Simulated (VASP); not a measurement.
# Co (Pm-3m) in VASP: settings compared

Co is run at these levels: HSE06, PBE; tasks: single point.

All numbers are computed with VASP 6.6.1; they aren't measurements. Logs are shortened: lines on timing, memory, paths and dates and some standing lists are left out, and cuts for length are marked.

## 1. The cell of the first run

Symmetry: Pm-3m, No. 221, cubic system. Conventional cell: a = 2.340 Å, b = 2.340 Å, c = 2.340 Å, α = 90.00°, β = 90.00°, γ = 90.00°. Co (site symmetry m-3m) has 6 Co at 2.34 Å within 3.1 Å.

This isn't the form of Co at room conditions, which is hcp.

## 2. Single point, HSE06, collinear spin, ferromagnetic start

The input, POSCAR:

```
Co
1.0
    2.3401138647      0.0000000000      0.0000000000
    0.0000000000      2.3401138647      0.0000000000
    0.0000000000      0.0000000000      2.3401138647
Co
1
Direct
    0.0000000000      0.0000000000      0.0000000000
```

The input, INCAR.step1:

```
PREC = Accurate
ENCUT = 520
EDIFF = 1E-5
ISMEAR = -1
SIGMA = 0.1
LREAL = False
LASPH = True
NELM = 150
ALGO = Normal
ISIF = 2
LWAVE = True
ISPIN = 2
MAGMOM = 1.898
LORBIT = 11
LMAXMIX = 4
NBANDS = 14
GGA = PE
```

The input, INCAR.step2:

```
PREC = Accurate
ENCUT = 520
EDIFF = 1E-6
ISMEAR = -1
SIGMA = 0.1
LREAL = False
LASPH = True
NELM = 150
ALGO = Normal
ISIF = 2
LWAVE = False
LCHARG = True
ISPIN = 2
MAGMOM = 1.898
LORBIT = 11
LMAXMIX = 4
GGA = PE
LHFCALC = True
HFSCREEN = 0.2079
PRECFOCK = Normal
LELF = True
LVHAR = True
NBANDS = 14
ISTART = 1
```

The input, KPOINTS:

```
regular mesh
0
Gamma
  7 7 7
```

Potentials or basis: VASP PAW PBE potentials, release 64 (Co).

Launch:

```
$ cat potpaw_PBE.64/Co/POTCAR > POTCAR
$ cp INCAR.step1 INCAR
$ mpirun -np 1 vasp_std > vasp.out
$ cp INCAR.step2 INCAR
$ mpirun -np 1 vasp_std > vasp.out
```

OUTCAR:

```text
PREC = Accurate
   ENCUT = 520
   EDIFF = 1E-6
   ISMEAR = -1
   LREAL = False
   LASPH = True
   NELM = 150
   ISIF = 2
   ISPIN = 2
   LORBIT = 11
   GGA = PE
   LHFCALC = True
   HFSCREEN = 0.2079
   PRECFOCK = Normal
   ISTART = 1

 ion  position               nearest neighbor table
   1  0.000  0.000  0.000-

  LATTYP: Found a simple cubic cell.
 ALAT       =     2.3401138647

  Lattice vectors:

 A1 = (   2.3401138647,   0.0000000000,   0.0000000000)
 A2 = (   0.0000000000,   2.3401138647,   0.0000000000)
 A3 = (   0.0000000000,   0.0000000000,   2.3401138647)

Analysis of symmetry for initial positions (statically):
=====================================================================
 Subroutine PRICEL returns:
 Original cell was already a primitive cell.

 Routine SETGRP: Setting up the symmetry group for a
 simple cubic supercell.

 Subroutine GETGRP returns: Found 48 space group operations
 (whereof 48 operations were pure point group operations)
 out of a pool of 48 trial point group operations.

The static configuration has the point symmetry O_h .

Analysis of symmetry for dynamics (positions and initial velocities):
=====================================================================
 Subroutine PRICEL returns:
 Original cell was already a primitive cell.

 Routine SETGRP: Setting up the symmetry group for a
 simple cubic supercell.

 Subroutine GETGRP returns: Found 48 space group operations
 (whereof 48 operations were pure point group operations)
 out of a pool of 48 trial point group operations.

The dynamic configuration has the point symmetry O_h .

Analysis of structural, dynamic, and magnetic symmetry:
=====================================================================
 Subroutine PRICEL returns:
 Original cell was already a primitive cell.

 Routine SETGRP: Setting up the symmetry group for a
 simple cubic supercell.

 Subroutine GETGRP returns: Found 48 space group operations
 (whereof 48 operations were pure point group operations)
 out of a pool of 48 trial point group operations.

The overall configuration has the point symmetry O_h .

 Subroutine INISYM returns: Found 48 space group operations
 (whereof 48 operations are pure point group operations),
 and found     1 'primitive' translations

----------------------------------------------------------------------------------------

                                     Primitive cell

[... 132 lines left out ...]
  ---------------------------------------------------
  ext. energy  EPLUGINS =         0.00000000
  ---------------------------------------------------
  free energy    TOTEN  =        -8.72343094 eV

  energy without entropy =       -8.70256845  energy(sigma->0) =       -8.71299969

 E-fermi :   9.2178     XC(G=0): -10.0976

 val. band max:        9.1178392742   @ k =   0.2857   0.2857   0.2857
 cond. band min:       9.3086203318   @ k =   0.4286   0.2857   0.1429
 fundamental gap:      0.1907810576
 Fermi energy:         9.2177777249

 spin component 1

 k-point     1 :       0.0000    0.0000    0.0000
  band No.  band energies     occupation
      1      -1.1344      1.00000
      2       1.9182      1.00000
      3       1.9183      1.00000
      4       4.4617      1.00000
      5       4.4617      1.00000
      6       4.4618      1.00000
      7      28.2254      0.00000
      8      28.2254      0.00000
      9      28.2254      0.00000
     10      32.2375      0.00000
     11      32.2375      0.00000
     12      36.7155      0.00000
     13      49.8149      0.00000
     14      49.8186      0.00000
[... 308 lines left out ...]
  band No.  band energies     occupation
      1       1.5494      1.00000
      2       1.6971      1.00000
      3       1.6972      1.00000
      4       6.2010      1.00000
      5       6.2011      1.00000
      6      17.5051      0.00000
      7      20.5997      0.00000
      8      20.5997      0.00000
      9      22.1821      0.00000
     10      26.5614      0.00000
     11      26.5614      0.00000
     12      28.5758      0.00000
     13      35.5425      0.00000
     14      52.1731      0.00000
 Fermi energy:         9.2177777249

 spin component 2

 k-point     1 :       0.0000    0.0000    0.0000
  band No.  band energies     occupation
      1      -0.9825      1.00000
      2       3.3684      1.00000
      3       3.3686      1.00000
      4      12.0748      0.00000
      5      12.0749      0.00000
      6      12.0750      0.00000
      7      28.7760      0.00000
      8      28.7761      0.00000
      9      28.7762      0.00000
     10      32.5224      0.00000
     11      32.5228      0.00000
     12      36.5551      0.00000
     13      50.1097      0.00000
     14      50.1097      0.00000
[... 309 lines left out ...]
      1       6.4137      1.00000
      2       6.8170      1.00000
      3       6.8172      1.00000
      4       8.1299      0.99998
      5       8.1305      0.99998
      6      18.5013      0.00000
      7      21.2953      0.00000
      8      21.2955      0.00000
      9      22.0885      0.00000
     10      28.0631      0.00000
     11      28.0634      0.00000
     12      29.6531      0.00000
     13      36.9742      0.00000
     14      55.6186      0.00000

------------------------ aborting loop because EDIFF is reached ----------------------------------------

  FORCE on cell =-STRESS in cart. coord.  units (eV):
  Direction    XX          YY          ZZ          XY          YZ          ZX
  --------------------------------------------------------------------------------------
  -------------------------------------------------------------------------------------
  Total        0.9006582      0.9006582      0.9006582      0.0000000      0.0000000      0.0000000
  in kB      112.6055047    112.6055047    112.6055047      0.0000000      0.0000000      0.0000000
  external PRESSURE =     112.6055047 kB  Pullay stress =       0.0000000 kB

 VOLUME and BASIS-vectors are now :
 -----------------------------------------------------------------------------
  energy-cutoff  :      520.00
  volume of cell :       12.81
      direct lattice vectors                 reciprocal lattice vectors
     2.340113865  0.000000000  0.000000000     0.427329633  0.000000000  0.000000000
     0.000000000  2.340113865  0.000000000     0.000000000  0.427329633  0.000000000
     0.000000000  0.000000000  2.340113865     0.000000000  0.000000000  0.427329633

 POSITION                                       TOTAL-FORCE (eV/Angst)
 -----------------------------------------------------------------------------------
      0.00000      0.00000      0.00000         0.000000      0.000000      0.000000
 -----------------------------------------------------------------------------------
    total drift:                               -0.000034     -0.000015     -0.000015

  FREE ENERGIE OF THE ION-ELECTRON SYSTEM (eV)
  ---------------------------------------------------
  free  energy   TOTEN  =        -8.7234309417 eV

  energy  without entropy=       -8.7025684454  energy(sigma->0) =       -8.71299969

 total charge

# of ion       s       p       d       tot
------------------------------------------
    1        0.489   0.466   7.205   8.160

 magnetization (x)

# of ion       s       p       d       tot
------------------------------------------
    1        0.024  -0.017   2.181   2.188
```

OUTCAR.step1:

```text
PREC = Accurate
   ENCUT = 520
   EDIFF = 1E-5
   ISMEAR = -1
   LREAL = False
   LASPH = True
   NELM = 150
   ISIF = 2
   ISPIN = 2
   LORBIT = 11
   GGA = PE
[... 909 lines left out ...]
    total drift:                               -0.000000      0.000000      0.000000

  FREE ENERGIE OF THE ION-ELECTRON SYSTEM (eV)
  ---------------------------------------------------
  free  energy   TOTEN  =        -6.3022952138 eV

  energy  without entropy=       -6.2605816802  energy(sigma->0) =       -6.28143845

 total charge

# of ion       s       p       d       tot
------------------------------------------
    1        0.493   0.408   7.263   8.163

 magnetization (x)

# of ion       s       p       d       tot
------------------------------------------
    1        0.005  -0.013   1.861   1.854
```

OSZICAR.step1:

```text
N       E                     dE             d eps       ncg     rms          rms(c)
DAV:   1     0.267814782826E+02    0.26781E+02   -0.36235E+03  1152   0.706E+02
DAV:   2    -0.580691644134E+01   -0.32588E+02   -0.30341E+02  1282   0.139E+02
DAV:   3    -0.701203653632E+01   -0.12051E+01   -0.11668E+01  1366   0.273E+01
DAV:   4    -0.702397083415E+01   -0.11934E-01   -0.11930E-01  1364   0.258E+00
DAV:   5    -0.702427081995E+01   -0.29999E-03   -0.29998E-03  1490   0.363E-01    0.870E+00
DAV:   6    -0.651078253454E+01    0.51349E+00   -0.10160E+01  1516   0.367E+01    0.531E+00
DAV:   7    -0.631085854761E+01    0.19992E+00   -0.15169E+00  1410   0.130E+01    0.251E+00
DAV:   8    -0.630747656960E+01    0.33820E-02   -0.13862E-02  1416   0.781E-01    0.132E+00
DAV:   9    -0.630172559076E+01    0.57510E-02   -0.75897E-03  1454   0.595E-01    0.375E-01
DAV:  10    -0.630224700764E+01   -0.52142E-03   -0.10767E-03  1414   0.249E-01    0.839E-02
DAV:  11    -0.630229455300E+01   -0.47545E-04   -0.37424E-04  1494   0.129E-01    0.435E-02
DAV:  12    -0.630229521380E+01   -0.66080E-06   -0.62351E-06   874   0.200E-02
   1 F= -.63022952E+01 E0= -.62814384E+01  d E =-.417135E-01  mag=     1.8438
```

Wall time 54 min (1 thread of Intel Xeon Platinum 8375C at 2.90GHz (Ice Lake), shared host); peak memory 0.23 GiB.

Results:

| Item | Value |
| --- | --- |
| Free energy | -8.7234 eV |
| Pressure | 11.3 GPa |
| Net moment | 2.17 μB per cell |
| Site moments | Co +2.19 μB |
| Valence electrons inside the program's atomic spheres | Co 8.16 |

Caveat: the k points lie up to 0.38 Å⁻¹ apart; the PAW data sets were made with another functional, which shifts forces and pressure a little.

## 3. Single point, PBE (11.45 Å³/atom)

This run uses another cell than the first one, of 11.45 Å³/atom.

The input, INCAR:

```
  PREC = Accurate
  ENCUT = 690
  EDIFF = 1E-6
  ISMEAR = -1
  SIGMA = 0.1
  LREAL = False
  LASPH = True
  NELM = 120
  ALGO = Normal
  ISIF = 2
  LWAVE = False
  LCHARG = True
  GGA = PE
  LELF = True
  LVHAR = True
  NBANDS = 14
  GGA_COMPAT = False
```

The input, KPOINTS:

```
regular mesh
0
Gamma
  15 15 15
```

The input, POSCAR:

```
Co
1.0
    2.2539908939      0.0000000000      0.0000000000
    0.0000000000      2.2539908939      0.0000000000
    0.0000000000      0.0000000000      2.2539908939
Co
1
Direct
    0.0000000000      0.0000000000      0.0000000000
```

Potentials or basis: VASP PAW PBE potentials, release 64 (Co_sv).

Launch:

```
$ cat potpaw_PBE.64/Co_sv/POTCAR > POTCAR
$ mpirun -np 1 vasp_std > vasp.out
```

Run time: 16 s. Hardware: 1 thread of AMD EPYC 7R13 (Zen 3), shared host; peak memory 0.11 GiB.

Results (log left out):

```yaml
Free_energy: -6.1022 eV
Pressure: 7.1 GPa
Band_gap_on_the_k_mesh: zero (an odd number of electrons rules out a gap without spin polarisation)
```

Levels at points of the mesh, in eV from the Fermi level:
```csv
k point,band 5,band 6,band 7,band 8,band 9,band 10,band 11,band 12,band 13,band 14
"(0.00, 0.00, 0.00)",-8.52,-3.80,-3.80,0.52,0.52,0.52,20.65,20.65,20.65,24.72
```

Caveat: the cell stands under pressure; the run has no spin polarisation.

## 4. Single point, PBE (10.97 Å³/atom)

This run uses another cell than the first one, of 10.97 Å³/atom.

The input, INCAR:

```
SYSTEM = Co
PREC = Accurate ; ENCUT = 690
EDIFF = 1E-6 ; ISMEAR = -1
SIGMA = 0.1 ; LREAL = .FALSE.
LASPH = .TRUE. ; NELM = 120
ALGO = Normal ; ISIF = 2
LWAVE = .FALSE. ; LCHARG = .FALSE.
GGA = PE ; NBANDS = 14
GGA_COMPAT = .FALSE.
```

The input, KPOINTS:

```
regular mesh
0
G
  15 15 15
  0 0 0
```

The input, POSCAR:

```
Co
1.0
    2.2222403140      0.0000000000      0.0000000000
    0.0000000000      2.2222403140      0.0000000000
    0.0000000000      0.0000000000      2.2222403140
Co
1
Direct
    0.0000000000      0.0000000000      0.0000000000
```

Launch:

```
$ cat potpaw_PBE.64/Co_sv/POTCAR > POTCAR
$ mpirun -np 1 vasp_std > vasp.out
```

Wall time 8.1 s (1 thread of Intel Xeon 6975P-C (Granite Rapids), shared host); peak memory 0.14 GiB.

Results (log left out):

```
Free energy            : -6.0634 eV
Pressure               : 17.4 GPa
Band gap on the k mesh : zero (an odd number of electrons rules out a gap without spin polarisation)
```

Levels at points of the mesh, in eV from the Fermi level:
```csv
k point,band 7,band 8,band 9,band 10,band 11,band 12
"(0.00, 0.00, 0.00)",-4.04,0.55,0.55,0.55,21.19,21.19
```

Caveat: the cell stands under pressure; the run has no spin polarisation. Spin polarisation is off, so any magnetic state and its effect on volume and gap are missing.

## 5. The runs side by side

```csv
level,potentials or basis,spin,cell,k mesh,cutoff (eV),grid for exact exchange (PRECFOCK),share of exact exchange,screening parameter,gap on the mesh (eV),pressure (GPa)
HSE06,"VASP PAW PBE potentials, release 64 (Co)","collinear, ferromagnetic start","a = 2.340 Å, 1 atom",7 × 7 × 7,520,Normal,0.25,0.2079 1/Å,none,11.3
PBE,"VASP PAW PBE potentials, release 64 (Co_sv)",off,"a = 2.254 Å, 1 atom",15 × 15 × 15,690,-,-,-,none,7.1
PBE,"VASP PAW PBE potentials, release 64 (Co_sv)",off,"a = 2.222 Å, 1 atom",15 × 15 × 15,690,-,-,-,none,17.4
```

Alike in all rows: task single point; smearing fermi-dirac 0.1 eV.

Caveats: some runs use coarse meshes; the cell stands under pressure (at least some runs); the PAW data sets were made with another functional, which shifts forces and pressure a little (at least some runs).

Total energies depend on the potentials used, so only differences within one code and one set of settings carry meaning.

The gap in the log of VASP goes by the Fermi energy; the results here count the filled bands.